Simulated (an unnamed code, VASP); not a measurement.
**TaMo2Au2: VASP beside the unnamed code**

```
CELL_PARAMETERS angstrom
2.69744 -4.44507 0.00000
2.69744 4.44507 0.00000
0.00000 0.00000 7.39696
ATOMIC_POSITIONS crystal
Ta 0.00000 0.00000 0.50000
Mo 0.00000 0.00000 0.13144
Mo 0.00000 0.00000 0.86856
Au 0.00000 0.50000 0.50000
Au 0.50000 0.00000 0.50000
```

Alike in both runs: functional PBE; k mesh 6 × 6 × 2; occupations gaussian, width 0.1 eV; no spin polarisation.

The unnamed code relaxed the structure, and its values are those at the end. VASP's run is a single point on that final structure, the one shown.

```csv
,VASP,unnamed code
version,VASP 6.6.1,unnamed code
potentials or method,"VASP PAW PBE potentials, release 64 (Ta_pv, Mo_sv, Au)","scalar-relativistic, plane waves, PAW"
plane-wave cutoff (eV),520,420
valence electrons in the cell,61,79
```

```csv
,VASP,unnamed code,unnamed code less VASP
gap on the k mesh at the Fermi level (eV),none,none,-
pressure (GPa),0.4,0.0,-0.46
rms of the force components (eV/Å),0.337,0.003,-0.3341
```

A gap of «none» marks a metal or a gap that the smearing closes. One of these differences is far larger than is usual between the two programs; its cause wasn't traced. VASP's potentials hold 61 valence electrons a cell and the unnamed code's 79, so a difference there can come from the potentials and not from the codes.

The k mesh is coarse, so the values compare programs but aren't converged. Neither program's run includes spin-orbit coupling.

Cost of the runs:

|  | VASP | unnamed code |
| --- | --- | --- |
| wall time | not given | 273 s |
| run on | 1 core | 1 thread |
| processor | Intel Xeon Platinum 8259CL (Skylake/Cascade Lake) | Arm Neoverse N1 |
| launch command | `mpirun -np 1 vasp_std > vasp.out` | `dft run input.yaml --threads 1 --pin off --max-ram 2560MiB --backend cpu --events-out ev --progress --plain --runs-dir out` |

Each time is that of a single run on a shared host, so it is rough. The unnamed code's time covers its whole relaxation, of 14 steps. The unnamed code was a development build. These times show the scale of the cost.
